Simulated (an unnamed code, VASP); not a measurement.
SiMo3 in VASP and in the unnamed code

```xyz
8
Lattice="4.8841 0.0000 0.0000 0.0000 4.8841 0.0000 0.0000 0.0000 4.8841" Properties=species:S:1:pos:R:3 pbc="T T T"
Si    0.0000    0.0000    0.0000
Si    2.4421    2.4421    2.4421
Mo    1.2210    0.0000    2.4421
Mo    2.4421    3.6631    0.0000
Mo    3.6631    0.0000    2.4421
Mo    2.4421    1.2210    0.0000
Mo    0.0000    2.4421    3.6631
Mo    0.0000    2.4421    1.2210
```

Alike in both runs: task single point; functional r2SCAN; k mesh 7 × 7 × 7; occupations fermi-dirac, width 0.1 eV; no spin polarisation.

|  | VASP | unnamed code |
| --- | --- | --- |
| version | VASP 6.6.1 | unnamed code |
| potentials or method | VASP PAW PBE potentials, release 64 (Si, Mo_sv) | PAW plane waves |
| plane-wave cutoff (eV) | 520 | 500 |
| valence electrons in the cell | 92 | 92 |

```tsv
	VASP	unnamed code	unnamed code less VASP
pressure (GPa)	0.9	0.0	-0.92
```

VASP's potentials were made for PBE, not for r2SCAN. The functional is the same, so the differences come from potentials, cutoffs and numerics.

Time and hardware:

- unnamed code: 45 s of wall time on 2 threads of an Arm Neoverse V2, started by `dft run input.yaml --threads 2 --pin off --max-ram 5632MiB --backend cpu --events-out ev --progress --plain --runs-dir out`.

Each time is that of a single run on a host shared with other jobs, which can slow it. A run may also have computed things that aren't shown. The unnamed code was a development build. These times show the scale of the cost.
